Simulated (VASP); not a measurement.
# CrGe6Mo2 (I4/mmm) in VASP: single point with PBE

Aim: the single point of CrGe6Mo2 with PBE.

Everything below comes from runs of VASP 6.6.1. Logs are shortened: lines on timing, memory, paths and dates and some standing lists are left out, and cuts for length are marked.

**1. The cell of the first run**

The structure is tetragonal, space group I4/mmm (No. 139). Conventional cell: a = 3.308 Å, b = 3.308 Å, c = 24.613 Å, α = 90.00°, β = 90.00°, γ = 90.00°. Cr (site symmetry 4/mmm) has 10 Ge at 2.66 to 2.72 Å and 4 Cr at 3.31 Å within 3.5 Å. Within 3.6 Å of Ge (site symmetry 4mm) lie 5 Mo at 2.70 to 2.82 Å and 9 Ge at 2.70 to 3.31 Å. Within 3.6 Å of Ge (site symmetry 4mm) lie 9 Ge at 2.70 to 3.31 Å and 4 Mo at 2.70 Å and 1 Cr at 2.72 Å. Ge (site symmetry 4mm) has 9 Ge at 2.55 to 3.31 Å and 4 Cr at 2.66 Å and 1 Mo at 2.80 Å within 3.4 Å. Mo (site symmetry 4mm) has 10 Ge at 2.70 to 2.82 Å and 4 Mo at 3.31 Å within 3.6 Å.

**2. Single point, PBE**

File INCAR:

```
PREC = Accurate
ENCUT = 520
EDIFF = 1E-6
ISMEAR = 0
SIGMA = 0.2
LREAL = False
LASPH = True
NELM = 100
ALGO = Fast
ISIF = 2
LWAVE = False
LCHARG = True
GGA = PE
LELF = True
LVHAR = True
NBANDS = 72
```

File KPOINTS:

```
Automatic mesh
0
Gamma
  6 6 6
```

File POSCAR:

```
CrGe6Mo2
1.0
    0.0000000000     -3.3076196000      0.0000000000
    3.3076196000      0.0000000000      0.0000000000
   -1.6538098000      1.6538098000     12.3064795000
Cr Ge Mo
1 6 2
Direct
    0.0000000000      0.0000000000      0.0000000000
    0.2200420000      0.2200420000      0.4400840000
    0.8895980000      0.8895980000      0.7791960000
    0.5518370000      0.5518370000      0.1036740000
    0.1104020000      0.1104020000      0.2208040000
    0.7799580000      0.7799580000      0.5599160000
    0.4481630000      0.4481630000      0.8963260000
    0.6655740000      0.6655740000      0.3311480000
    0.3344260000      0.3344260000      0.6688520000
```

Potentials or basis: VASP PAW PBE potentials, release 64 (Cr_pv, Ge_d, Mo_sv).

Launch:

```bash
cat potpaw_PBE.64/Cr_pv/POTCAR potpaw_PBE.64/Ge_d/POTCAR potpaw_PBE.64/Mo_sv/POTCAR > POTCAR
mpirun -np 1 vasp_std > vasp.out
```

OUTCAR:

```text
PREC = Accurate
   ENCUT = 520
   EDIFF = 1E-6
   ISMEAR = 0
   LREAL = False
   LASPH = True
   NELM = 100
   ISIF = 2
   GGA = PE

 ion  position               nearest neighbor table
   1  0.000  0.000  0.000-   4 2.66   4 2.66   4 2.66   4 2.66   7 2.66   7 2.66   7 2.66   7 2.66
                             3 2.72   5 2.72
   2  0.220  0.220  0.440-   8 2.70   8 2.70   8 2.70   8 2.70   5 2.70   6 2.76   6 2.76   6 2.76
                             6 2.76   9 2.82
   3  0.890  0.890  0.779-   6 2.70   9 2.70   9 2.70   9 2.70   9 2.70   1 2.72   7 2.75   7 2.75
                             7 2.75   7 2.75
   4  0.552  0.552  0.104-   7 2.55   1 2.66   1 2.66   1 2.66   1 2.66   5 2.75   5 2.75   5 2.75
                             5 2.75   8 2.80
   5  0.110  0.110  0.221-   2 2.70   8 2.70   8 2.70   8 2.70   8 2.70   1 2.72   4 2.75   4 2.75
                             4 2.75   4 2.75
   6  0.780  0.780  0.560-   9 2.70   9 2.70   9 2.70   9 2.70   3 2.70   2 2.76   2 2.76   2 2.76
                             2 2.76   8 2.82
   7  0.448  0.448  0.896-   4 2.55   1 2.66   1 2.66   1 2.66   1 2.66   3 2.75   3 2.75   3 2.75
                             3 2.75   9 2.80
   8  0.666  0.666  0.331-   2 2.70   2 2.70   2 2.70   2 2.70   5 2.70   5 2.70   5 2.70   5 2.70
                             4 2.80   6 2.82
   9  0.334  0.334  0.669-   6 2.70   6 2.70   6 2.70   6 2.70   3 2.70   3 2.70   3 2.70   3 2.70
                             7 2.80   2 2.82

  LATTYP: Found a body centered tetragonal cell.
 ALAT       =     3.3076196000
 C/A-ratio  =     7.4412907095

  Lattice vectors:

 A1 = (  -1.6538098000,  -1.6538098000, -12.3064795000)
 A2 = (   1.6538098000,   1.6538098000, -12.3064795000)
 A3 = (   1.6538098000,  -1.6538098000,  12.3064795000)

Analysis of symmetry for initial positions (statically):
=====================================================================
 Subroutine PRICEL returns:
 Original cell was already a primitive cell.

 Routine SETGRP: Setting up the symmetry group for a
 body centered tetragonal supercell.

 Subroutine GETGRP returns: Found 16 space group operations
 (whereof 16 operations were pure point group operations)
 out of a pool of 16 trial point group operations.

The static configuration has the point symmetry D_4h.

Analysis of symmetry for dynamics (positions and initial velocities):
=====================================================================
 Subroutine PRICEL returns:
 Original cell was already a primitive cell.

 Routine SETGRP: Setting up the symmetry group for a
 body centered tetragonal supercell.

 Subroutine GETGRP returns: Found 16 space group operations
 (whereof 16 operations were pure point group operations)
 out of a pool of 16 trial point group operations.

The dynamic configuration has the point symmetry D_4h.

 Subroutine INISYM returns: Found 16 space group operations
 (whereof 16 operations are pure point group operations),
 and found     1 'primitive' translations

----------------------------------------------------------------------------------------

                                     Primitive cell

  volume of cell :     134.6372

  direct lattice vectors                    reciprocal lattice vectors
     0.000000000 -3.307619600  0.000000000     0.000000000 -0.302332227  0.040629004
     3.307619600  0.000000000  0.000000000     0.302332227  0.000000000  0.040629004
    -1.653809800  1.653809800 12.306479500     0.000000000  0.000000000  0.081258007

  length of vectors
     3.307619600  3.307619600 12.526755821     0.305049982  0.305049982  0.081258007

  position of ions in fractional coordinates (direct lattice)
     0.000000000  0.000000000  0.000000000
     0.220042000  0.220042000  0.440084000
     0.889598000  0.889598000  0.779196000
     0.551837000  0.551837000  0.103674000
     0.110402000  0.110402000  0.220804000
     0.779958000  0.779958000  0.559916000
     0.448163000  0.448163000  0.896326000
     0.665574000  0.665574000  0.331148000
     0.334426000  0.334426000  0.668852000

  ion indices of the primitive-cell ions
   primitive index   ion index
                 1           1
                 2           2
                 3           3
                 4           4
                 5           5
                 6           6
                 7           7
                 8           8
                 9           9

----------------------------------------------------------------------------------------

 KPOINTS: Automatic mesh

Automatic generation of k-mesh.
 Grid dimensions read from file:
 generate k-points for:    6    6    6

 Generating k-lattice:

  Cartesian coordinates                     Fractional coordinates (reciprocal lattice)
     0.000000000 -0.050388705  0.006771501     0.166666667  0.000000000  0.000000000
     0.050388705  0.000000000  0.006771501     0.000000000  0.166666667  0.000000000
     0.000000000  0.000000000  0.013543001     0.000000000  0.000000000  0.166666667

  Length of vectors
     0.050841664  0.050841664  0.013543001

  Shift w.r.t. Gamma in fractional coordinates (k-lattice)
     0.000000000  0.000000000  0.000000000

 Subroutine IBZKPT returns following result:
 ===========================================

 Found     30 irreducible k-points:

 Following reciprocal coordinates:
            Coordinates               Weight
  0.000000  0.000000  0.000000      1.000000
  0.166667  0.000000 -0.000000      8.000000
  0.333333  0.000000 -0.000000      8.000000
  0.500000  0.000000  0.000000      4.000000
  0.166667  0.166667 -0.000000      8.000000
  0.333333  0.166667 -0.000000     16.000000
[... 16 lines left out ...]
 -0.333333  0.333333  0.166667      8.000000
  0.500000  0.500000  0.166667      4.000000
 [... further k-points ...]
   k-points           NKPTS =     30   k-points in BZ     NKDIM =     30   number of bands    NBANDS=     72
   number of dos      NEDOS =    301   number of ions     NIONS =      9
   total plane-waves  NPLWV =  75264
   dimension x,y,z NGX =    28 NGY =   28 NGZ =   96
   dimension x,y,z NGXF=    56 NGYF=   56 NGZF=  192
   ions per type =               1   6   2
   NGX,Y,Z   is equivalent  to a cutoff of  14.07, 14.07, 12.74 a.u.
   NGXF,Y,Z  is equivalent  to a cutoff of  28.15, 28.15, 25.48 a.u.
 SYSTEM =  unknown system
   PREC   = accura    normal or accurate (medium, high low for compatibility)
   ISTART =      0    job   : 0-new  1-cont  2-samecut
   ICHARG =      2    charge: 1-file 2-atom 10-const
   ISPIN  =      1    spin polarized calculation?
   LNONCOLLINEAR =      F non collinear calculations
   LSORBIT =      F    spin-orbit coupling
   LASPH  =      T    aspherical Exc in radial PAW
   ENCUT  =  520.0 eV  38.22 Ry    6.18 a.u.   6.15  6.15 23.29*2*pi/ulx,y,z
   NELM   =    100;   NELMIN=  2; NELMDL= -5     # of ELM steps
   EDIFF  = 0.1E-05   stopping-criterion for ELM
   LREAL  =      F    real-space projection
   EDIFFG = 0.1E-04   stopping-criterion for IOM
   NSW    =      0    number of steps for IOM
   IBRION =     -1    ionic relax: 0-MD 1-quasi-New 2-CG
   NFREE  =      0    steps in history (QN), initial steepest desc. (CG)
   ISIF   =      2    stress and relaxation
   ISYM   =      2    0-nonsym 1-usesym 2-fastsym
   POTIM  = 0.5000    time-step for ionic-motion
   TEBEG  =    0.0;   TEEND  =   0.0 temperature during run
   PSTRESS=    0.0 pullay stress
   NELECT =     124.0000    total number of electrons
   NUPDOWN=      -1.0000    fix difference up-down
   EMIN   =  10.00;   EMAX   =-10.00  energy-range for DOS
   EFERMI =   0.00;   METHOD = LEGACY
   ISMEAR =     0;   SIGMA  =   0.20  broadening in eV -4-tet -1-fermi 0-gaus
   EFERMI_NEDOS =   21; number of points for ismear=-14 and -15
   IALGO  =     68    algorithm
   IMIX   =      4    mixing-type and parameters
     AMIX     =   0.40;   BMIX     =  1.00
     AMIX_MAG =   1.60;   BMIX_MAG =  1.00
  volume/ion in A,a.u.               =      14.96       100.95
  Fermi-wavevector in a.u.,A,eV,Ry     =   1.592797  3.009950 34.518009  2.537002
  Thomas-Fermi vector in A             =   2.691126
   LORBIT       =      0    0 simple, 1 ext, 2 COOP (PROOUT), +10 PAW based schemes
   GGA     = PE    functional components
   LHFCALC =     F    Hartree Fock is set to
   AEXX    =    0.0000 exact exchange contribution
   IVDW    =     0    specifies the selected vdW correction
   LEPSILON=     F    determine dielectric tensor
   LRPA    =     F    only Hartree local field effects (RPA)
 non-spin polarized calculation
 RMM-DIIS sequential band-by-band and
 Gauss-broadening in eV      SIGMA  =   0.20
  energy-cutoff  :      520.00
  volume of cell :      134.64
 maximum number of plane-waves:      3664
 NGX is ok and might be reduce to    28
   NGX = 13   NGY = 13   NGZ = 47

 number of electron     123.9999994 magnetization

 Free energy of the ion-electron system (eV)
  ---------------------------------------------------
  ext. energy  EPLUGINS =         0.00000000
  ---------------------------------------------------
  free energy    TOTEN  =       -59.08787360 eV

  energy without entropy =      -59.03583366  energy(sigma->0) =      -59.06185363

 E-fermi :   9.9742     XC(G=0): -12.7319

 val. band max:        9.9729680679   @ k =   0.0000   0.0000   0.5000
 cond. band min:       9.9904650038   @ k =  -0.3333   0.5000   0.1667
 fundamental gap:      0.0174969360
 Fermi energy:         9.9741770502

 k-point     1 :       0.0000    0.0000    0.0000
  band No.  band energies     occupation
      1     -50.8576      2.00000
      2     -50.8575      2.00000
      3     -33.0163      2.00000
      4     -33.0163      2.00000
      5     -32.8940      2.00000
      6     -24.9977      2.00000
[... 64 lines left out ...]
     71      13.6304      0.00000
     72      13.6355      0.00000

 k-point     2 :       0.1667    0.0000   -0.0000
  band No.  band energies     occupation
      1     -50.8548      2.00000
      2     -50.8547      2.00000
      3     -33.0253      2.00000
      4     -33.0155      2.00000
      5     -32.8931      2.00000
      6     -24.9920      2.00000
[... 64 lines left out ...]
     71      13.1593      0.00000
     72      14.2893      0.00000

 k-point     3 :       0.3333    0.0000   -0.0000
  band No.  band energies     occupation
      1     -50.8491      2.00000
      2     -50.8490      2.00000
      3     -33.0432      2.00000
      4     -33.0139      2.00000
      5     -32.8911      2.00000
      6     -25.0552      2.00000
[... 1564 lines left out ...]
     71      12.8181      0.00000
     72      13.1013      0.00000

 k-point    24 :       0.5000    0.5000    0.1667
  band No.  band energies     occupation
      1     -50.8351      2.00000
      2     -50.8351      2.00000
      3     -33.0477      2.00000
      4     -33.0477      2.00000
      5     -32.8870      2.00000
      6     -25.0740      2.00000
[... 64 lines left out ...]
     71      12.6664      0.00000
     72      12.7816      0.00000

 [... further k-points ...]

------------------------ aborting loop because EDIFF is reached ----------------------------------------

  FORCE on cell =-STRESS in cart. coord.  units (eV):
  Direction    XX          YY          ZZ          XY          YZ          ZX
  --------------------------------------------------------------------------------------
  -------------------------------------------------------------------------------------
  Total        0.1678546      0.1678546      0.4722249      0.0000000      0.0000000     -0.0000000
  in kB        1.9974636      1.9974636      5.6194594      0.0000000      0.0000000     -0.0000000
  external PRESSURE =       3.2047955 kB  Pullay stress =       0.0000000 kB

 VOLUME and BASIS-vectors are now :
 -----------------------------------------------------------------------------
  energy-cutoff  :      520.00
  volume of cell :      134.64
      direct lattice vectors                 reciprocal lattice vectors
     0.000000000 -3.307619600  0.000000000     0.000000000 -0.302332227  0.040629004
     3.307619600  0.000000000  0.000000000     0.302332227  0.000000000  0.040629004
    -1.653809800  1.653809800 12.306479500     0.000000000  0.000000000  0.081258007

 POSITION                                       TOTAL-FORCE (eV/Angst)
 -----------------------------------------------------------------------------------
      0.00000      0.00000      0.00000        -0.000000      0.000000     -0.000000
      0.00000      0.00000      5.41588        -0.000000      0.000000      0.012145
      1.65381     -1.65381      9.58916         0.000000      0.000000      0.021490
      1.65381     -1.65381      1.27586        -0.000000      0.000000      0.012136
      0.00000      0.00000      2.71732         0.000000      0.000000     -0.021490
      1.65381     -1.65381      6.89059         0.000000     -0.000000     -0.012145
      0.00000      0.00000     11.03062         0.000000     -0.000000     -0.012136
      1.65381     -1.65381      4.07527         0.000000      0.000000      0.008752
      0.00000      0.00000      8.23121         0.000000      0.000000     -0.008752
 -----------------------------------------------------------------------------------
    total drift:                               -0.000000      0.000000      0.000000

  FREE ENERGIE OF THE ION-ELECTRON SYSTEM (eV)
  ---------------------------------------------------
  free  energy   TOTEN  =       -59.0878736038 eV

  energy  without entropy=      -59.0358336576  energy(sigma->0) =      -59.06185363
```

Wall time 14 min (1 thread of Oxide Virtual Turin-like, shared host); peak memory 0.38 GiB.

Results:

- Free energy: -59.0879 eV
- Pressure: 0.3 GPa
- Largest force: 0.021 eV/Å
- Band gap on the k mesh: zero (bands 62 and 63 overlap by 0.57 eV)

Forces on the atoms (eV/Å):
```
Cr   0.000  0.000  0.000
Ge   0.000  0.000  0.012
Ge   0.000  0.000  0.021
Ge   0.000  0.000  0.012
Ge   0.000  0.000 -0.021
Ge   0.000  0.000 -0.012
Ge   0.000  0.000 -0.012
Mo   0.000  0.000  0.009
Mo   0.000  0.000 -0.009
```

Caveat: the run has no spin polarisation.
